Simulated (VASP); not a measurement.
A run of VASP 6.6.1 is set up as follows.

Contents of POSCAR:

```
H12C5S2
1.0
    7.6879890000      0.0000000000      0.0000000000
    0.0000000000      7.6879890000      0.0000000000
    0.0000000000      0.0000000000      7.6879890000
S C H
4 10 24
Direct
    0.6827533182      0.6903495830      0.5298004459
    0.5565824821      0.3150758931      0.6296705159
    0.9790076443      0.2410773481      1.1185890094
    0.8766661867      0.0104578714      0.8063487084
    0.6145430229      0.5062182061      0.5924306083
    0.9174831025      0.1142431395      0.9647126186
    0.1169356512      0.7583127395      0.1005854717
   -0.0295786063      0.7254042637      0.2127994720
    0.5862261249      0.5914550606      0.0115374775
    0.5481927719      0.4443554745      0.1452265345
    0.0786811740      0.4823628130      0.6894780937
    0.1063086849      0.3830910788      0.5111089519
    0.3253386549      0.9620070996      0.6857840197
    0.3031481965      0.9469446431      0.5000527446
    0.2421439469      0.7101987269      0.1334939475
    0.0963971202      0.7205395325     -0.0344693521
    0.1509627550      0.8994419737      0.0969174123
   -0.1366417148      0.8063617157      0.1858093189
   -0.0527316051      0.5791631596      0.2267172859
    0.0031087453      0.7451493492      0.3459292150
    0.5071417246      0.6300607350     -0.0826874232
    0.6561143623      0.7100816611      0.0645682506
    0.6869806916      0.5188222824     -0.0177029390
    0.6488432801      0.4261062288      0.2390742234
    0.4097430420      0.4639834943      0.2066600251
    0.5030834461      0.3254297060      0.0638528489
    0.0990115881      0.6232188938      0.7104588729
   -0.0646202798      0.4566603828      0.7519911904
    0.1427291324      0.4329480700      0.8011067654
    0.1179111989      0.2401278150      0.4829091197
   -0.0075572429      0.4083122387      0.4443814891
    0.2039805208      0.4753258622      0.4407524516
    0.2430804727      1.0500015023      0.7608361562
    0.2769254743      0.8402977684      0.7536431179
    0.4641655965      0.9754176287      0.7460728677
    0.3263272099      0.8112654688      0.4457082340
    0.1553332087      0.9802433380      0.4964106999
    0.3951488484      1.0365519514      0.4215666802
```

Contents of INCAR.step1:

```
PREC = Accurate
ENCUT = 580
ISMEAR = -1
SIGMA = 0.02
LREAL = Auto
LASPH = True
NELM = 120
NBANDS = 69
GGA = PE
ALGO = Normal
EDIFF = 1E-5
LWAVE = True
LCHARG = False
GGA_COMPAT = False
```

The input INCAR.step2:

```
PREC = Accurate
ENCUT = 580
EDIFF = 1E-6
ISMEAR = -1
SIGMA = 0.02
LREAL = Auto
LASPH = True
NELM = 120
ALGO = Normal
ISIF = 2
LWAVE = False
LCHARG = False
METAGGA = R2SCAN
LMIXTAU = True
IVDW = 12
VDW_S6 = 1.0
VDW_S8 = 0.78981345
VDW_A1 = 0.49484001
VDW_A2 = 5.73083694
NBANDS = 69
ISTART = 1
GGA_COMPAT = False
```

The input KPOINTS:

```
regular mesh
0
Gamma
  1 1 1
```

Potentials or basis: VASP PAW PBE potentials, release 64 (S, C, H).

Command:

```bash
$ cat potpaw_PBE.64/S/POTCAR potpaw_PBE.64/C/POTCAR potpaw_PBE.64/H/POTCAR > POTCAR
$ cp INCAR.step1 INCAR
$ mpirun -np 1 vasp_gam > vasp.out
$ cp INCAR.step2 INCAR
$ mpirun -np 1 vasp_gam > vasp.out
```

(1) What does it give for the largest force?

(2) What does it give for the pressure?

Answers

(1) 6.199 eV/Å.

(2) -0.1 GPa.

Caveat: the k points lie up to 0.82 Å⁻¹ apart; the atoms stand as in a frame of molecular dynamics; the PAW data sets were made with another functional, which shifts forces and pressure a little.

Time and hardware: the r2SCAN+D3(BJ) single point behind this (38 atoms in its input) took 4.1 min of wall time on one MPI rank of Intel Xeon 8481C. The host was shared, so the time is rough.
